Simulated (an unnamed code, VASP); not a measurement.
InAg2 in VASP and in the unnamed code

INCAR

```
SYSTEM = InAg2
PREC     = Accurate       ! precision mode
ENCUT    = 520            ! plane-wave cutoff, eV
EDIFF    = 1E-6           ! SCF threshold, eV
ISMEAR   = 0              ! smearing method
SIGMA    = 0.2            ! smearing width, eV
LREAL    = .False.        ! projectors in reciprocal space
LASPH    = .True.         ! aspherical terms in the spheres
NELM     = 100            ! most SCF steps
ALGO     = Fast           ! electronic algorithm
ISIF     = 2              ! what is computed and relaxed
LWAVE    = .False.        ! write WAVECAR
LCHARG   = .False.        ! write CHGCAR
GGA      = PE             ! functional
NBANDS   = 44             ! bands
```

The input KPOINTS:

```
regular mesh
0
Gamma
  8 4 4
  0 0 0
```

POSCAR

```
InAg2
1.0
    3.1233728541      0.0000000000      0.0000000000
    0.0000000000      5.4098404743      0.0000000000
    0.0000000000      0.0000000000      7.1471513434
In Ag
2 4
Direct
    0.5000000000      0.5000000000      1.0000000000
    1.0000000000      0.0000000000      0.0000000000
    0.0000000000      0.3333333333      0.3405115380
    0.5000000000      0.8333333333      0.3405115380
    0.5000000000      0.1666666667      0.6594884620
    1.0000000000      0.6666666667      0.6594884620
```

Input for the unnamed code:

```yaml
crystal:
  lattice:
    - [3.1233728541, 0.0, 0.0]
    - [0.0, 5.4098404743, 0.0]
    - [0.0, 0.0, 7.1471513434]
  atoms:
    - { symbol: In, position: [0.5, 0.5, 1.0] }
    - { symbol: In, position: [1.0, 0.0, 0.0] }
    - { symbol: Ag, position: [0.0, 0.3333333333, 0.340511538] }
    - { symbol: Ag, position: [0.5, 0.8333333333, 0.340511538] }
    - { symbol: Ag, position: [0.5, 0.1666666667, 0.659488462] }
    - { symbol: Ag, position: [1.0, 0.6666666667, 0.659488462] }
basis:
  ecutwfc: 420
kpoints:
  mp_grid: { grid: [8, 4, 4] }
hamiltonian:
  xc: pbe
scf:
  occupations: { method: gaussian, width: 0.2 }
  lower_state_search: "off"
output:
  forces: true
  stress: true
  eigenvalues: true
```

Alike in both runs: task single point; functional PBE; k mesh 8 × 4 × 4; occupations gaussian, width 0.2 eV; no spin polarisation.

|  | VASP | unnamed code |
| --- | --- | --- |
| version | VASP 6.6.1 | unnamed code |
| potentials or method | VASP PAW PBE potentials, release 64 (In_d, Ag) | scalar-relativistic, plane waves, PAW |
| plane-wave cutoff (eV) | 520 | 420 |
| valence electrons in the cell | 70 | 102 |

The unnamed code gave:

* gap on the k mesh at the Fermi level (eV): none
* pressure (GPa): 0.0
* traceless stress, the component that is largest in VASP (GPa): 1.15
* rms of the force components (eV/Å): 0.005

**Question.** Which values does VASP return?

**Answer.** gap on the k mesh at the Fermi level (eV): none; pressure (GPa): 0.0; traceless stress, the component that is largest in VASP (GPa): 1.15; rms of the force components (eV/Å): 0.004.

Atom by atom the forces differ by 0.004 eV/Å (rms over components). A gap of «none» marks a metal or a gap that the smearing closes. VASP's potentials hold 70 valence electrons a cell and the unnamed code's 102, so a difference there can come from the potentials and not from the codes.

How long it took:

- unnamed code: 43 s of wall time on 1 thread of an Intel Xeon at 2.5 GHz (Skylake/Cascade Lake), started by `dft run input.yaml --threads 1 --pin off --max-ram 2560MiB --backend cpu --events-out ev --progress --plain --runs-dir out`.

Each time is that of a single run on a shared host, so it is rough. A run may also have computed things that aren't shown. The unnamed code was a development build.
